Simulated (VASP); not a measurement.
Ni, 1 atom in the cell. Symmetry: Fm-3m, No. 225, cubic system. Conventional cell: a = 3.491 Å, b = 3.491 Å, c = 3.491 Å, α = 90.00°, β = 90.00°, γ = 90.00°. Ni (site symmetry m-3m) has 12 Ni at 2.47 Å within 3.3 Å. 

| Property | Result |
| --- | --- |
| Program | VASP 6.6.1 |
| Task | single point |
| Functional | LDA |
| Potentials or basis | VASP PAW LDA potentials, release 64 (Ni) |
| Cutoff | 520 eV |
| k mesh | 24 × 24 × 24 |
| Occupations | gaussian, width 0.15 eV |
| Spin | collinear spin, ferromagnetic start |
| Starting moments | [0.875] μB |
| Fixed moment | 0.875 μB |
| Dipole correction | no |
| Further INCAR settings | ALGO = Fast; EDIFF = 1e-06; NBANDS = 15 |

Potentials or basis: VASP PAW LDA potentials, release 64 (Ni).

Run with:

```console
$ cat potpaw_LDA.64/Ni/POTCAR > POTCAR
$ mpirun -np 1 vasp_std > vasp.out
```

Hardware: 1 thread of Oxide Virtual Turin-like Processor, on a shared host.

How long does it take, and how much memory?

Run time: 2.2 min on 1 thread of Oxide Virtual Turin-like Processor, on a shared host, peak memory 0.16 GiB. Counts: scf iterations 13, k points 413.
